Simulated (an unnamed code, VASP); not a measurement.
# Ga5P6 in VASP and in the unnamed code

```xyz
11
Lattice="3.8541 0.0000 0.0000 0.0000 3.8541 0.0000 0.0000 0.0000 30.6263" Properties=species:S:1:pos:R:3 pbc="T T T"
P     0.0000    1.9270    8.5000
P     1.9270    0.0000   11.2253
P     0.0000    1.9270   13.9505
P     1.9270    0.0000   16.7406
P     0.0000    1.9270   19.5126
P     1.9270    0.0000   22.2904
Ga    1.9270    1.9270    9.8626
Ga    0.0000    0.0000   12.5879
Ga    1.9270    1.9270   15.3497
Ga    0.0000    0.0000   18.1398
Ga    1.9270    1.9270   20.9349
```

Alike in both runs: task single point; functional PBE; k mesh 13 × 13 × 1; occupations gaussian, width 0.05 eV; no spin polarisation.

```csv
,VASP,unnamed code
version,VASP 6.6.1,unnamed code
potentials or method,"VASP PAW PBE potentials, release 64 (P, Ga_d)","scalar-relativistic, plane waves, PAW"
plane-wave cutoff (eV),520,420
valence electrons in the cell,95,95
```

|  | VASP | unnamed code | unnamed code less VASP |
| --- | --- | --- | --- |
| gap on the k mesh at the Fermi level (eV) | none | none | - |
| rms of the force components (eV/Å) | 0.095 | 0.095 | -0.0009 |
| work function, face that differs most (eV) | 6.31 | 6.32 | +0.005 |

A gap of «none» marks a metal or a gap that the smearing closes. The unnamed code's warnings: published levels not confirmed, xc potential rough in thin density.

Cost of the runs:

|  | VASP | unnamed code |
| --- | --- | --- |
| wall time | not given | 82 s |
| run on | 1 core | 1 thread |
| processor | virtual AMD Turin | AMD EPYC 9R45 (Zen 5) |
| launch command | `mpirun -np 1 vasp_std > vasp.out` | `dft run input.yaml --threads 1 --pin off --max-ram 2211MiB --backend cpu --events-out ev --progress --plain --runs-dir out` |

Each run was timed once on a shared host, so it is rough. A time includes anything else that the run computed. The unnamed code was a development build. These times show the scale of the cost.
